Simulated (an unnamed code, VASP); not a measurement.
**Two plane-wave programs on Si16As**

```
CELL_PARAMETERS angstrom
0.00000 5.43000 5.43000
5.43000 0.00000 5.43000
5.43000 5.43000 0.00000
ATOMIC_POSITIONS crystal
Si 0.00135 0.00177 0.99621
Si 0.12129 0.12193 0.12840
Si 0.00134 0.00177 0.50071
Si 0.12514 0.12524 0.62483
Si 0.98849 0.50472 0.00341
Si 0.12129 0.62943 0.12877
Si 0.00137 0.49657 0.50105
Si 0.12128 0.62943 0.62054
Si 0.50407 0.98925 0.00335
Si 0.62904 0.12185 0.12864
Si 0.49649 0.00167 0.50093
Si 0.62904 0.12185 0.62051
Si 0.50417 0.50468 0.00379
Si 0.62538 0.62617 0.12426
Si 0.50415 0.50468 0.48743
Si 0.62914 0.62936 0.62077
As 0.37539 0.37616 0.87426
```

Alike in both runs: functional LDA; k mesh 2 × 2 × 2; occupations fermi-dirac, width 0.02 eV; collinear spin.

The unnamed code relaxed the structure, and its values are those at the end. VASP's run is a single point on that final structure, the one shown.

|  | VASP | unnamed code |
| --- | --- | --- |
| version | VASP 6.6.1 | unnamed code |
| potentials or method | VASP PAW LDA potentials, release 64 (Si, As) | scalar-relativistic, plane waves, PAW |
| plane-wave cutoff (eV) | 520 | 420 |
| valence electrons in the cell | 69 | 79 |

|  | VASP | unnamed code | unnamed code less VASP |
| --- | --- | --- | --- |
| rms of the force components (eV/Å) | 0.009 | 0.004 | -0.0048 |
| net moment per atom (μB) | 0.00 | 0.00 | 0.000 |

The unnamed code warns that its potentials were made for another functional, while VASP's fit it. LDA's correlation is that of Perdew and Zunger in VASP and of Perdew and Wang (1992) in the unnamed code. VASP's potentials hold 69 valence electrons a cell and the unnamed code's 79, so a difference there can come from the potentials and not from the codes. The unnamed code's warnings: filled band counts differ across k points, seeded moment not kept.

The k mesh is coarse, so the values compare programs but aren't converged.

Run times:

|  | unnamed code | VASP |
| --- | --- | --- |
| wall time | 46 s | not given |
| run on | 2 threads | 1 core |
| processor | Arm Neoverse V1 | Intel Xeon Platinum 8259CL (Skylake/Cascade Lake) |
| launch command | `dft run input.yaml --threads 2 --pin off --max-ram 5120MiB --backend cpu --events-out ev --progress --plain --runs-dir out` | `mpirun -np 1 vasp_std > vasp.out` |

Each time is that of a single run on a shared host, so it is rough. The unnamed code's time covers its whole relaxation, of 4 steps. The unnamed code was a development build.
